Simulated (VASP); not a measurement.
# TiS2 in VASP: single point with PBE+D3(BJ)

Aim: the single point of TiS2 with PBE+D3(BJ).

Program: VASP 6.6.1. These are calculated values, not measurements. Logs are shortened: lines on timing, memory, paths and dates and some standing lists are left out, and cuts for length are marked.

### Step 1. The cell of the first run

The cell holds a slab with vacuum, 3 atoms: a = 3.291 Å, b = 3.291 Å, c = 25.660 Å, α = 90.00°, β = 90.00°, γ = 120.00°.

### Step 2. Single point, PBE+D3(BJ)

Input file INCAR:

```
PREC = Accurate
ENCUT = 400
EDIFF = 1E-6
ISMEAR = 0
SIGMA = 0.04
LREAL = False
LASPH = True
NELM = 120
ALGO = Normal
ISIF = 2
LWAVE = False
LCHARG = False
LDIPOL = True
IDIPOL = 3
DIPOL = 0.5 0.5 0.360
GGA = PE
IVDW = 12
NBANDS = 19
GGA_COMPAT = False
NELMDL = -8
```

Input file KPOINTS:

```
regular mesh
0
Gamma
  12 12 1
```

Input file POSCAR:

```
TiS2
1.0
    3.2912913428      0.0000000000      0.0000000000
   -1.6456456714      2.8503419141      0.0000000000
    0.0000000000      0.0000000000     25.6600000000
S Ti
2 1
Direct
    0.3333333333      0.6666666667      0.3029690598
    0.6666666667      0.3333333333      0.4168206793
    0.0000000000      0.0000000000      0.3598974671
```

Potentials or basis: VASP PAW PBE potentials, release 64 (S, Ti_sv).

Launch:

```sh
$ cat potpaw_PBE.64/S/POTCAR potpaw_PBE.64/Ti_sv/POTCAR > POTCAR
$ mpirun -np 1 vasp_std > vasp.out
```

OUTCAR:

```text
PREC = Accurate
   ENCUT = 400
   EDIFF = 1E-6
   ISMEAR = 0
   LREAL = False
   LASPH = True
   NELM = 120
   ISIF = 2
   GGA = PE
   IVDW = 12
   NELMDL = -8
 IVDW          = 12

 ion  position               nearest neighbor table
   1  0.333  0.667  0.303-   3 2.40   3 2.40   3 2.40
   2  0.667  0.333  0.417-   3 2.40   3 2.40   3 2.40
   3  0.000  0.000  0.360-   2 2.40   2 2.40   2 2.40   1 2.40   1 2.40   1 2.40

  LATTYP: Found a hexagonal cell.
 ALAT       =     3.2912913428
 C/A-ratio  =     7.7963319948

  Lattice vectors:

 A1 = (   3.2912913428,   0.0000000000,   0.0000000000)
 A2 = (  -1.6456456714,   2.8503419141,   0.0000000000)
 A3 = (   0.0000000000,   0.0000000000,  25.6600000000)

Analysis of symmetry for initial positions (statically):
=====================================================================
 Subroutine PRICEL returns:
 Original cell was already a primitive cell.

 Routine SETGRP: Setting up the symmetry group for a
 hexagonal supercell.

 Subroutine GETGRP returns: Found 12 space group operations
 (whereof  6 operations were pure point group operations)
 out of a pool of 24 trial point group operations.

The static configuration has the point symmetry C_3v.
 The point group associated with its full space group is D_3d.

Analysis of symmetry for dynamics (positions and initial velocities):
=====================================================================
 Subroutine PRICEL returns:
 Original cell was already a primitive cell.

 Routine SETGRP: Setting up the symmetry group for a
 hexagonal supercell.

 Subroutine GETGRP returns: Found 12 space group operations
 (whereof  6 operations were pure point group operations)
 out of a pool of 24 trial point group operations.

The dynamic configuration has the point symmetry C_3v.
 The point group associated with its full space group is D_3d.

 Subroutine INISYM returns: Found 12 space group operations
 (whereof  6 operations are pure point group operations),
 and found     1 'primitive' translations

----------------------------------------------------------------------------------------

                                     Primitive cell

  volume of cell :     240.7243

  direct lattice vectors                    reciprocal lattice vectors
     3.291291343  0.000000000  0.000000000     0.303832112  0.175417552  0.000000000
    -1.645645671  2.850341914  0.000000000     0.000000000  0.350835103  0.000000000
     0.000000000  0.000000000 25.660000000     0.000000000  0.000000000  0.038971161

  length of vectors
     3.291291343  3.291291343 25.660000000     0.350835103  0.350835103  0.038971161

  position of ions in fractional coordinates (direct lattice)
     0.333333333  0.666666667  0.302969060
     0.666666667  0.333333333  0.416820679
     0.000000000  0.000000000  0.359897467

  ion indices of the primitive-cell ions
   primitive index   ion index
                 1           1
                 2           2
                 3           3

----------------------------------------------------------------------------------------

 KPOINTS: regular mesh

Automatic generation of k-mesh.
 Grid dimensions read from file:
 generate k-points for:   12   12    1

 Generating k-lattice:

  Cartesian coordinates                     Fractional coordinates (reciprocal lattice)
     0.025319343  0.014618129  0.000000000     0.083333333 -0.000000000  0.000000000
     0.000000000  0.029236259  0.000000000     0.000000000  0.083333333  0.000000000
     0.000000000  0.000000000  0.038971161     0.000000000  0.000000000  1.000000000

  Length of vectors
     0.029236259  0.029236259  0.038971161

  Shift w.r.t. Gamma in fractional coordinates (k-lattice)
     0.000000000  0.000000000  0.000000000

 Subroutine IBZKPT returns following result:
 ===========================================

 Found     19 irreducible k-points:

 Following reciprocal coordinates:
            Coordinates               Weight
  0.000000  0.000000  0.000000      1.000000
  0.083333  0.000000  0.000000      6.000000
  0.166667  0.000000  0.000000      6.000000
  0.250000 -0.000000  0.000000      6.000000
  0.333333 -0.000000  0.000000      6.000000
  0.416667 -0.000000  0.000000      6.000000
[... 11 lines left out ...]
  0.333333  0.250000  0.000000     12.000000
  0.333333  0.333333  0.000000      2.000000
   k-points           NKPTS =     19   k-points in BZ     NKDIM =     19   number of bands    NBANDS=     19
   number of dos      NEDOS =    301   number of ions     NIONS =      3
   total plane-waves  NPLWV =  96768
   dimension x,y,z NGX =    24 NGY =   24 NGZ =  168
   dimension x,y,z NGXF=    48 NGYF=   48 NGZF=  336
   ions per type =               2   1
   NGX,Y,Z   is equivalent  to a cutoff of  12.12, 12.12, 10.88 a.u.
   NGXF,Y,Z  is equivalent  to a cutoff of  24.25, 24.25, 21.77 a.u.
 SYSTEM =  unknown system
   PREC   = accura    normal or accurate (medium, high low for compatibility)
   ISTART =      0    job   : 0-new  1-cont  2-samecut
   ICHARG =      2    charge: 1-file 2-atom 10-const
   ISPIN  =      1    spin polarized calculation?
   LNONCOLLINEAR =      F non collinear calculations
   LSORBIT =      F    spin-orbit coupling
   LASPH  =      T    aspherical Exc in radial PAW
   ENCUT  =  400.0 eV  29.40 Ry    5.42 a.u.   5.37  5.37 41.84*2*pi/ulx,y,z
   NELM   =    120;   NELMIN=  2; NELMDL= -8     # of ELM steps
   EDIFF  = 0.1E-05   stopping-criterion for ELM
   LREAL  =      F    real-space projection
   EDIFFG = 0.1E-04   stopping-criterion for IOM
   NSW    =      0    number of steps for IOM
   IBRION =     -1    ionic relax: 0-MD 1-quasi-New 2-CG
   NFREE  =      0    steps in history (QN), initial steepest desc. (CG)
   ISIF   =      2    stress and relaxation
   ISYM   =      2    0-nonsym 1-usesym 2-fastsym
   POTIM  = 0.5000    time-step for ionic-motion
   TEBEG  =    0.0;   TEEND  =   0.0 temperature during run
   PSTRESS=    0.0 pullay stress
   NELECT =      24.0000    total number of electrons
   NUPDOWN=      -1.0000    fix difference up-down
   EMIN   =  10.00;   EMAX   =-10.00  energy-range for DOS
   EFERMI =   0.00;   METHOD = LEGACY
   ISMEAR =     0;   SIGMA  =   0.04  broadening in eV -4-tet -1-fermi 0-gaus
   EFERMI_NEDOS =   21; number of points for ismear=-14 and -15
   IALGO  =     38    algorithm
   IMIX   =      4    mixing-type and parameters
     AMIX     =   0.40;   BMIX     =  1.00
     AMIX_MAG =   1.60;   BMIX_MAG =  1.00
  volume/ion in A,a.u.               =      80.24       541.50
  Fermi-wavevector in a.u.,A,eV,Ry     =   0.759111  1.434512  7.840350  0.576249
  Thomas-Fermi vector in A             =   1.857832
   LORBIT       =      0    0 simple, 1 ext, 2 COOP (PROOUT), +10 PAW based schemes
   GGA     = PE    functional components
   LHFCALC =     F    Hartree Fock is set to
   AEXX    =    0.0000 exact exchange contribution
   IVDW    =    12    specifies the selected vdW correction
   LEPSILON=     F    determine dielectric tensor
   LRPA    =     F    only Hartree local field effects (RPA)
 non-spin polarized calculation
 Gauss-broadening in eV      SIGMA  =   0.04
  energy-cutoff  :      400.00
  volume of cell :      240.72
 maximum number of plane-waves:      4439
 NGX is ok and might be reduce to    24
   NGX = 11   NGY = 11   NGZ = 83

 dipolmoment           0.000000      0.000000     -0.000004 electrons x Angstroem

 number of electron      24.0000001 magnetization

 dipolmoment           0.000000      0.000000      0.000913 electrons x Angstroem

 Free energy of the ion-electron system (eV)
  ---------------------------------------------------
  ext. energy  EPLUGINS =         0.00000000
  ---------------------------------------------------
  free energy    TOTEN  =       -19.86955794 eV

  energy without entropy =      -19.86889933  energy(sigma->0) =      -19.86922864

 E-fermi :  -3.0876     XC(G=0):  -2.7532

 val. band max:       -3.0939368970   @ k =   0.5000  -0.0000   0.0000
 cond. band min:      -3.0377384554   @ k =   0.4167  -0.0000   0.0000
 fundamental gap:      0.0561984416
 Fermi energy:        -3.0875820373

 k-point     1 :       0.0000    0.0000    0.0000
  band No.  band energies     occupation
      1     -60.4903      2.00000
      2     -36.7449      2.00000
      3     -36.6709      2.00000
      4     -36.6709      2.00000
      5     -16.8155      2.00000
      6     -15.6420      2.00000
[... 11 lines left out ...]
     18       2.1508      0.00000
     19       2.3092      0.00000

 k-point     2 :       0.0833    0.0000    0.0000
  band No.  band energies     occupation
      1     -60.4889      2.00000
      2     -36.7424      2.00000
      3     -36.6835      2.00000
      4     -36.6737      2.00000
      5     -16.7241      2.00000
      6     -15.6048      2.00000
[... 11 lines left out ...]
     18       2.2987      0.00000
     19       2.4435      0.00000

 k-point     3 :       0.1667    0.0000    0.0000
  band No.  band energies     occupation
      1     -60.4854      2.00000
      2     -36.7354      2.00000
      3     -36.7176      2.00000
      4     -36.6814      2.00000
      5     -16.4622      2.00000
      6     -15.5001      2.00000
[... 11 lines left out ...]
     18       2.6904      0.00000
     19       2.8296      0.00000

 k-point     4 :       0.2500   -0.0000    0.0000
  band No.  band energies     occupation
      1     -60.4805      2.00000
      2     -36.7642      2.00000
      3     -36.7256      2.00000
      4     -36.6920      2.00000
      5     -16.0701      2.00000
      6     -15.3475      2.00000
[... 297 lines left out ...]
     18       4.5021      0.00000
     19       4.7073      0.00000

 k-point    18 :       0.3333    0.2500    0.0000
  band No.  band energies     occupation
      1     -60.4690      2.00000
      2     -36.8217      2.00000
      3     -36.7681      2.00000
      4     -36.7030      2.00000
      5     -14.9551      2.00000
      6     -14.8872      2.00000
[... 11 lines left out ...]
     18       4.5842      0.00000
     19       4.8239      0.00000

 k-point    19 :       0.3333    0.3333    0.0000
  band No.  band energies     occupation
      1     -60.4684      2.00000
      2     -36.7986      2.00000
      3     -36.7986      2.00000
      4     -36.7017      2.00000
      5     -14.8739      2.00000
      6     -14.8670      2.00000
[... 11 lines left out ...]
     18       4.6181      0.00000
     19       5.3346      0.00000

------------------------ aborting loop because EDIFF is reached ----------------------------------------

 vacuum level on the upper side and lower side of the slab       (xc-potential included)        -0.002        -0.019

 Edisp (eV)   -0.86915

 E8    (eV) :    -0.3778

  FORCE on cell =-STRESS in cart. coord.  units (eV):
  Direction    XX          YY          ZZ          XY          YZ          ZX
  --------------------------------------------------------------------------------------
  -------------------------------------------------------------------------------------
  Total       1.44699     1.44699     0.01583     0.00000    -0.00000     0.00000
  in kB       9.63066     9.63066     0.10536     0.00000    -0.00000     0.00000
  external pressure =        6.46 kB  Pullay stress =        0.00 kB

 VOLUME and BASIS-vectors are now :
 -----------------------------------------------------------------------------
  energy-cutoff  :      400.00
  volume of cell :      240.72
      direct lattice vectors                 reciprocal lattice vectors
     3.291291343  0.000000000  0.000000000     0.303832112  0.175417552  0.000000000
    -1.645645671  2.850341914  0.000000000     0.000000000  0.350835103  0.000000000
     0.000000000  0.000000000 25.660000000     0.000000000  0.000000000  0.038971161

 POSITION                                       TOTAL-FORCE (eV/Angst)
 -----------------------------------------------------------------------------------
     -0.00000      1.90023      7.77419        -0.000000     -0.000000     -0.041287
      1.64565      0.95011     10.69562        -0.000000      0.000000      0.041287
      0.00000      0.00000      9.23497         0.000000      0.000000      0.000000
 -----------------------------------------------------------------------------------
    total drift:                                0.000000      0.000000      0.134397

  FREE ENERGIE OF THE ION-ELECTRON SYSTEM (eV)
  ---------------------------------------------------
  free  energy   TOTEN  =       -20.7387083014 eV

  energy  without entropy=      -20.7380496865  energy(sigma->0) =      -20.73837899

 vacuum level on the upper side and lower side of the slab         2.627         2.610
```

Run time: 2.7 min. Hardware: 1 thread of Intel Xeon 8259CL, shared host; peak memory 0.32 GiB.

What came out:

| Item | Value |
| --- | --- |
| Free energy | -20.7387 eV |
| Largest force | 0.041 eV/Å |
| Band gap on the k mesh | zero (bands 12 and 13 overlap by 0.38 eV) |
| Dispersion energy per atom | -0.290 eV |

Forces in eV/Å, atoms in the order of the input:
```
S    0.000  0.000 -0.041
S    0.000  0.000  0.041
Ti   0.000  0.000  0.000
```

The gap in the log of VASP goes by the Fermi energy; the results here count the filled bands.